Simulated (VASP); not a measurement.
Wanted: the native input for a VASP 6.6.1 run.

| Quantity | Value |
| --- | --- |
| Task | relaxation of cell and atoms |
| Functional | PBEsol |
| Potentials or basis | VASP PAW PBE potentials, release 64 (F) |
| Cutoff | 600 eV |
| k mesh | 28 × 28 × 28 |
| Occupations | gaussian, width 0.1 eV |
| Spin | no spin polarisation |
| Dipole correction | no |
| Further INCAR settings | ALGO = Normal; EDIFF = 1e-07; IBRION = 2; EDIFFG = -0.01; NSW = 100; ISIF = 3 |

The structure of F lies in POSCAR:

```
F
1.0
    0.0000000000      1.6616362119      1.6616362119
    1.6616362119      0.0000000000      1.6616362119
    1.6616362119      1.6616362119      0.0000000000
F
1
Direct
    0.0000000000      0.0000000000      0.0000000000
```

The input as run:

INCAR

```
  PREC = Accurate
  ENCUT = 600
  EDIFF = 1E-7
  ISMEAR = 0
  SIGMA = 0.1
  LREAL = False
  LASPH = True
  NELM = 100
  ALGO = Normal
  ISIF = 3
  LWAVE = False
  LCHARG = False
  GGA = PS
  IBRION = 2
  NSW = 100
  EDIFFG = -0.01
```

KPOINTS

```
regular mesh
0
Gamma
  28 28 28
```

Potentials or basis: VASP PAW PBE potentials, release 64 (F).

Command:

```console
$ cat potpaw_PBE.64/F/POTCAR > POTCAR
$ mpirun -np 1 vasp_std > vasp.out
```

It gave:

- Relaxed volume: 9.08 Å³/atom
- Relaxed cell: a = 2.342 Å, b = 2.342 Å, c = 2.342 Å, α = 60.00°, β = 60.00°, γ = 60.00°
- Space group after relaxing (to 0.1 Å): Fm-3m (No. 225)
- Energy gained by relaxing: 0.2 meV/atom
- Ionic steps: 3
- Pressure after relaxing: 0.0 GPa
- Band gap on the k mesh: zero (an odd number of electrons rules out a gap without spin polarisation)

Caveat: the nearest neighbours stand farther apart than a usual bond; the PAW data sets were made with another functional, which shifts forces and pressure a little; an odd number of electrons without spin polarisation forces a metal; a magnetic or distorted state may lie lower.

It took 48 s on 1 thread of Intel(R) Xeon(R) Platinum 8488C (Sapphire Rapids) (shared host), peak memory 0.15 GiB.
